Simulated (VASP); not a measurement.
Set up this calculation in VASP 6.6.1, as the native input.

```
Task                   : relaxation of shape and atoms at fixed volume
Functional             : PBE
Potentials or basis    : VASP PAW PBE potentials, release 64 (Pt)
Cutoff                 : 500 eV
k mesh                 : 16 × 16 × 16
Occupations            : fermi-dirac, width 0.05 eV
Spin                   : no spin polarisation
Dipole correction      : no
Further INCAR settings : ALGO = Normal; EDIFF = 1e-07; IBRION = 2; EDIFFG = -0.005; NSW = 50; ISIF = 4
```

The structure of Pt lies in POSCAR:

```
Pt
1.0
   -2.4468760226      2.4468760226      1.3184482044
    2.4468760226     -2.4468760226      1.3184482044
    2.4468760226      2.4468760226     -1.3184482044
Pt
2
Direct
   -0.3750000000     -0.1250000000     -0.2500000000
    0.3750000000      0.1250000000      0.2500000000
```

One way to write it, as run:

INCAR

```
SYSTEM = Pt
ALGO = Normal
EDIFF = 1E-7
EDIFFG = -0.005
ENCUT = 500
GGA = PE
GGA_COMPAT = .FALSE.
IBRION = 2
ISIF = 4
ISMEAR = -1
LASPH = .TRUE.
LCHARG = .FALSE.
LREAL = .FALSE.
LWAVE = .FALSE.
NELM = 120
NELMIN = 4
NSW = 50
PREC = Accurate
SIGMA = 0.05
```

KPOINTS

```
k-points
0
G
  16 16 16
  0 0 0
```

Potentials or basis: VASP PAW PBE potentials, release 64 (Pt).

Command:

```console
$ cat potpaw_PBE.64/Pt/POTCAR > POTCAR
$ mpirun -np 1 vasp_std > vasp.out
```

It gave:

| Item | Value |
| --- | --- |
| Pressure after relaxing | 20.8 GPa |
| Band gap on the k mesh | zero (bands 10 and 11 overlap by 1.99 eV) |

Caveat: spin-orbit coupling is left out, which moves the levels of the heavy elements.

Wall time 76 s on 1 thread of Oxide Virtual Turin-like Processor, with other jobs on the host, peak memory 0.23 GiB.
